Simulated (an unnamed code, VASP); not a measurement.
## One calculation of Sn4HS8I, two programs

INCAR

```
PREC     = Accurate       # precision mode
ENCUT    = 400            # plane-wave cutoff, eV
EDIFF    = 1E-6           # SCF threshold, eV
ISMEAR   = -1             # smearing method
SIGMA    = 0.05           # smearing width, eV
LREAL    = False          # projectors in reciprocal space
LASPH    = True           # aspherical terms in the spheres
NELM     = 120            # most SCF steps
ALGO     = Normal         # electronic algorithm
ISIF     = 2              # what is computed and relaxed
LWAVE    = False          # write WAVECAR
LCHARG   = False          # write CHGCAR
LDIPOL   = True         
IDIPOL   = 3            
DIPOL    = 0.5 0.5 0.470
GGA      = PE             # functional
NBANDS   = 69             # bands
GGA_COMPAT= False        
NELMDL   = -8
```

Contents of KPOINTS:

```
regular mesh
0
Gamma
  5 5 1
```

Contents of POSCAR:

```
Sn4HS8I
1.0
    7.1966006838      0.0000000000      0.0000000000
   -3.5983003420      6.2324390130      0.0000000000
    0.0000000000      0.0000000000     21.2451332000
S Sn I H
8 4 1 1
Direct
    0.1666666667      0.3333333333      0.3765568295
    0.1666666666      0.8333333333      0.3765568295
    0.6666666667      0.3333333333      0.3765568295
    0.6666666667      0.8333333333      0.3765568295
    0.3333333334      0.1666666667      0.5130461220
    0.3333333334      0.6666666667      0.5130461220
    0.8333333334      0.1666666667      0.5130461220
    0.8333333333      0.6666666667      0.5130461220
    0.0000000000      0.0000000000      0.4448014758
    0.0000000000      0.5000000000      0.4448014758
    0.5000000000      0.0000000000      0.4448014758
    0.5000000000      0.5000000000      0.4448014758
    0.5833333333      0.6666666667      0.6137750739
    0.3194687316      0.5892364531      0.6300329150
```

The input input.yaml:

```yaml
crystal:
  lattice:
    - [7.1966006838, 0.0, 0.0]
    - [-3.598300342, 6.232439013, 0.0]
    - [0.0, 0.0, 21.2451332]
  atoms:
    - { symbol: S, position: [0.1666666667, 0.3333333333, 0.3765568295] }
    - { symbol: S, position: [0.1666666666, 0.8333333333, 0.3765568295] }
    - { symbol: S, position: [0.6666666667, 0.3333333333, 0.3765568295] }
    - { symbol: S, position: [0.6666666667, 0.8333333333, 0.3765568295] }
    - { symbol: Sn, position: [0.0, 0.0, 0.4448014758] }
    - { symbol: Sn, position: [0.0, 0.5, 0.4448014758] }
    - { symbol: Sn, position: [0.5, 0.0, 0.4448014758] }
    - { symbol: Sn, position: [0.5, 0.5, 0.4448014758] }
    - { symbol: S, position: [0.3333333334, 0.1666666667, 0.513046122] }
    - { symbol: S, position: [0.3333333334, 0.6666666667, 0.513046122] }
    - { symbol: S, position: [0.8333333334, 0.1666666667, 0.513046122] }
    - { symbol: S, position: [0.8333333333, 0.6666666667, 0.513046122] }
    - { symbol: I, position: [0.5833333333, 0.6666666667, 0.6137750739] }
    - { symbol: H, position: [0.3194687316, 0.5892364531, 0.630032915] }
hamiltonian:
  xc: pbe
  pseudopotentials: { kind: paw }
kpoints:
  mp_grid: { grid: [5, 5, 1] }
scf:
  occupations: { method: fermi_dirac, width: 0.05 }
output:
  forces: true
  eigenvalues: true
efield:
  axis: 3
  dipole_correction: true
  ramp_width: 0.04
```

Alike in both runs: task single point; functional PBE; k mesh 5 × 5 × 1; occupations fermi-dirac, width 0.05 eV; no spin polarisation.

```csv
,VASP,unnamed code
version,VASP 6.6.1,unnamed code
potentials or method,"VASP PAW PBE potentials, release 64 (S, Sn_d, I, H)",unnamed-code PAW
plane-wave cutoff (eV),400,420
valence electrons in the cell,112,122
```

|  | VASP | unnamed code | unnamed code less VASP |
| --- | --- | --- | --- |
| gap on the k mesh at the Fermi level (eV) | 0.77 | 0.76 | -0.007 |
| least direct gap on the mesh (eV) | 1.24 | 1.23 | -0.006 |
| rms of the force components (eV/Å) | 0.598 | 0.600 | +0.0015 |

With one functional, cell and mesh, what is left measures potentials, basis and numerics. VASP's potentials hold 112 valence electrons a cell and the unnamed code's 122, so a difference there can come from the potentials and not from the codes.

Spin-orbit coupling is off throughout. Noted on the unnamed code's run: odd divisions of the mesh miss points on the zone boundary, where band edges often lie, so the gap on the mesh can be too wide.

Run times:

- unnamed code: 30 s of wall time on 4 threads of an Arm Neoverse V1, started by `dft run input.yaml --threads 4 --pin off --max-ram 11264MiB --backend cpu --events-out ev --progress --plain --runs-dir out`.

Each time is that of a single run on a shared host, so it is rough. A run may also have computed things that aren't shown. The unnamed code was a development build.
